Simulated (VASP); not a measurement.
# SnTe (Fm-3m) in VASP: a series of runs

The runs below take SnTe through single point, with PBE, LDA.

All numbers are computed with VASP 6.6.1; they aren't measurements. Logs are shortened: lines on timing, memory, paths and dates and some standing lists are left out, and cuts for length are marked.

## Step 1: The cell of the first run

Symmetry: Fm-3m, No. 225, cubic system. Conventional cell: a = 6.320 Å, b = 6.320 Å, c = 6.320 Å, α = 90.00°, β = 90.00°, γ = 90.00°. Within 4.2 Å of Sn (site symmetry m-3m) lie 6 Te at 3.16 Å. Within 4.2 Å of Te (site symmetry m-3m) lie 6 Sn at 3.16 Å.

## Step 2: Single point, PBE, non-collinear spin, zero start, spin-orbit coupling

File INCAR:

```
  PREC = Accurate
  ENCUT = 500
  EDIFF = 1E-6
  ISMEAR = 0
  SIGMA = 0.03
  LREAL = False
  LASPH = True
  NELM = 200
  ALGO = Normal
  ISIF = 2
  LWAVE = False
  LCHARG = False
  MAGMOM = 0 0 0 0 0 0
  LORBIT = 11
  LSORBIT = True
  GGA_COMPAT = False
  LORBMOM = True
  GGA = PE
  NBANDS = 32
```

File KPOINTS:

```
Automatic mesh
0
Gamma
  10 10 10
```

File POSCAR:

```
SnTe
1.0
    0.0000000000      3.1600000000      3.1600000000
    3.1600000000      0.0000000000      3.1600000000
    3.1600000000      3.1600000000      0.0000000000
Sn Te
1 1
Direct
    0.0000000000      0.0000000000      0.0000000000
    0.5000000000      0.5000000000      0.5000000000
```

Potentials or basis: VASP PAW PBE potentials, release 64 (Sn_d, Te).

Started as:

```console
cat potpaw_PBE.64/Sn_d/POTCAR potpaw_PBE.64/Te/POTCAR > POTCAR
mpirun -np 1 vasp_ncl > vasp.out
```

OUTCAR:

```text
PREC = Accurate
   ENCUT = 500
   EDIFF = 1E-6
   ISMEAR = 0
   LREAL = False
   LASPH = True
   NELM = 200
   ISIF = 2
   LORBIT = 11
   LSORBIT = True
   GGA = PE

 ion  position               nearest neighbor table
   1  0.000  0.000  0.000-   2 3.16   2 3.16   2 3.16   2 3.16   2 3.16   2 3.16
   2  0.500  0.500  0.500-   1 3.16   1 3.16   1 3.16   1 3.16   1 3.16   1 3.16

  LATTYP: Found a face centered cubic cell.
 ALAT       =     6.3200000000

  Lattice vectors:

 A1 = (   0.0000000000,   3.1600000000,   3.1600000000)
 A2 = (   3.1600000000,   0.0000000000,   3.1600000000)
 A3 = (   3.1600000000,   3.1600000000,   0.0000000000)

Analysis of symmetry for initial positions (statically):
=====================================================================
 Subroutine PRICEL returns:
 Original cell was already a primitive cell.

 Routine SETGRP: Setting up the symmetry group for a
 face centered cubic supercell.

 Subroutine GETGRP returns: Found 48 space group operations
 (whereof 48 operations were pure point group operations)
 out of a pool of 48 trial point group operations.

The static configuration has the point symmetry O_h .

Analysis of symmetry for dynamics (positions and initial velocities):
=====================================================================
 Subroutine PRICEL returns:
 Original cell was already a primitive cell.

 Routine SETGRP: Setting up the symmetry group for a
 face centered cubic supercell.

 Subroutine GETGRP returns: Found 48 space group operations
 (whereof 48 operations were pure point group operations)
 out of a pool of 48 trial point group operations.

The dynamic configuration has the point symmetry O_h .

Analysis of structural, dynamic, and magnetic symmetry:
=====================================================================
 Subroutine PRICEL returns:
 Original cell was already a primitive cell.

 Routine SETGRP: Setting up the symmetry group for a
 face centered cubic supercell.

 Subroutine GETGRP returns: Found 48 space group operations
 (whereof 48 operations were pure point group operations)
 out of a pool of 48 trial point group operations.

The overall configuration has the point symmetry O_h .

 Subroutine INISYM returns: Found 48 space group operations
 (whereof 48 operations are pure point group operations),
 and found     1 'primitive' translations

----------------------------------------------------------------------------------------

                                     Primitive cell

  volume of cell :      63.1090

[... 1013 lines left out ...]
    total drift:                               -0.000000      0.000000      0.000000

  FREE ENERGIE OF THE ION-ELECTRON SYSTEM (eV)
  ---------------------------------------------------
  free  energy   TOTEN  =        -7.6978085244 eV

  energy  without entropy=       -7.6978085243  energy(sigma->0) =       -7.69780852

 orbital moment (x)

 # of ion     p       d       tot
 ----------------------------------------
  1        -0.000  -0.000  -0.000
  2        -0.000   0.000  -0.000
 ----------------------------------------
           -0.000   0.000  -0.000

 orbital moment (y)

 # of ion     p       d       tot
 ----------------------------------------
  1        -0.000  -0.000  -0.000
  2        -0.000  -0.000  -0.000
 ----------------------------------------
           -0.000  -0.000  -0.000

 orbital moment (z)

 # of ion     p       d       tot
 ----------------------------------------
  1         0.000   0.000   0.000
  2         0.000   0.000   0.000
 ----------------------------------------
            0.000   0.000   0.000

 Spin-Orbit-Coupling matrix elements

 Ion:    1  E_soc:     -0.0964401
 l=   1
     0.0000000    -0.0099067    -0.0099067
    -0.0099067     0.0000000    -0.0099067
    -0.0099067    -0.0099067     0.0000000
 l=   2
     0.0000000    -0.0012219     0.0000000    -0.0012219    -0.0049448
    -0.0012219     0.0000000    -0.0037086    -0.0012219    -0.0012362
     0.0000000    -0.0037086     0.0000000    -0.0037086     0.0000000
    -0.0012219    -0.0012219    -0.0037086     0.0000000    -0.0012362
    -0.0049448    -0.0012362     0.0000000    -0.0012362     0.0000000
 l=   3
     0.0000000     0.0000000     0.0000000     0.0000000     0.0000000     0.0000000     0.0000000
     0.0000000     0.0000000     0.0000000     0.0000000     0.0000000     0.0000000     0.0000000
     0.0000000     0.0000000     0.0000000     0.0000000     0.0000000     0.0000000     0.0000000
     0.0000000     0.0000000     0.0000000     0.0000000     0.0000000     0.0000000     0.0000000
     0.0000000     0.0000000     0.0000000     0.0000000     0.0000000     0.0000000     0.0000000
     0.0000000     0.0000000     0.0000000     0.0000000     0.0000000     0.0000000     0.0000000
     0.0000000     0.0000000     0.0000000     0.0000000     0.0000000     0.0000000     0.0000000

 Ion:    2  E_soc:     -0.2042476
 l=   1
     0.0000000    -0.0340368    -0.0340368
    -0.0340368     0.0000000    -0.0340368
    -0.0340368    -0.0340368     0.0000000
 l=   2
     0.0000000    -0.0000117     0.0000000    -0.0000117     0.0000073
    -0.0000117     0.0000000     0.0000055    -0.0000117     0.0000018
     0.0000000     0.0000055     0.0000000     0.0000055     0.0000000
    -0.0000117    -0.0000117     0.0000055     0.0000000     0.0000018
     0.0000073     0.0000018     0.0000000     0.0000018     0.0000000
 l=   3
     0.0000000     0.0000000     0.0000000     0.0000000     0.0000000     0.0000000     0.0000000
     0.0000000     0.0000000     0.0000000     0.0000000     0.0000000     0.0000000     0.0000000
     0.0000000     0.0000000     0.0000000     0.0000000     0.0000000     0.0000000     0.0000000
     0.0000000     0.0000000     0.0000000     0.0000000     0.0000000     0.0000000     0.0000000
     0.0000000     0.0000000     0.0000000     0.0000000     0.0000000     0.0000000     0.0000000
     0.0000000     0.0000000     0.0000000     0.0000000     0.0000000     0.0000000     0.0000000
     0.0000000     0.0000000     0.0000000     0.0000000     0.0000000     0.0000000     0.0000000

 total charge

# of ion       s       p       d       tot
------------------------------------------
    1        1.368   0.735   9.984  12.087
    2        1.383   1.966   0.029   3.378
--------------------------------------------------
tot          2.751   2.701  10.013  15.465

 magnetization (x)

# of ion       s       p       d       tot
------------------------------------------
    1        0.000  -0.000   0.000  -0.000
    2        0.000  -0.000   0.000   0.000
--------------------------------------------------
tot          0.000  -0.000   0.000   0.000

 magnetization (y)

# of ion       s       p       d       tot
------------------------------------------
    1        0.000   0.000   0.000   0.000
    2        0.000  -0.000   0.000   0.000
--------------------------------------------------
tot          0.000   0.000   0.000   0.000

 magnetization (z)

# of ion       s       p       d       tot
------------------------------------------
    1        0.000   0.000   0.000   0.000
    2        0.000   0.000   0.000   0.000
--------------------------------------------------
tot          0.000   0.000   0.000   0.000
```

It took 4.8 min on 1 thread of AMD EPYC 9755, shared host; peak memory 0.42 GiB.

Results:

| Property | Result |
| --- | --- |
| Free energy | -7.6978 eV |
| Pressure | 1.9 GPa |
| Net moment | 0.00 μB per cell |
| Valence electrons inside the program's atomic spheres | Sn 12.09; Te 3.38 |

Moments on the atoms (μB; x, y, z):
```
Sn  0.00 0.00 0.00
Te  0.00 0.00 0.00
```

## Step 3: Single point, LDA, non-collinear spin, zero start, spin-orbit coupling

File INCAR:

```
PREC = Accurate
ENCUT = 500
EDIFF = 1E-6
ISMEAR = 0
SIGMA = 0.03
LREAL = F
LASPH = T
NELM = 200
ALGO = Normal
ISIF = 2
LWAVE = F
LCHARG = F
LNONCOLLINEAR = T
MAGMOM = 0 0 0 0 0 0
LORBIT = 11
LSORBIT = T
GGA_COMPAT = F
LORBMOM = T
GGA = CA
NBANDS = 32
```

File KPOINTS:

```
regular mesh
0
Gamma
  10 10 10
```

POSCAR is that of step 2.

Potentials or basis: VASP PAW LDA potentials, release 64 (Sn_d, Te).

Started as:

```console
cat potpaw_LDA.64/Sn_d/POTCAR potpaw_LDA.64/Te/POTCAR > POTCAR
mpirun -np 1 vasp_ncl > vasp.out
```

Wall time 4.8 min (1 thread of AMD EPYC 9755, shared host); peak memory 0.34 GiB.

It converged, with:

```yaml
Free_energy: -8.9752 eV
Pressure: -1.8 GPa
Net_moment: 0.00 μB per cell
Valence_electrons_inside_the_program's_atomic_spheres: Sn 12.11; Te 3.38
```

Moments on the atoms (μB; x, y, z):
```
Sn  0.00 0.00 0.00
Te  0.00 0.00 0.00
```
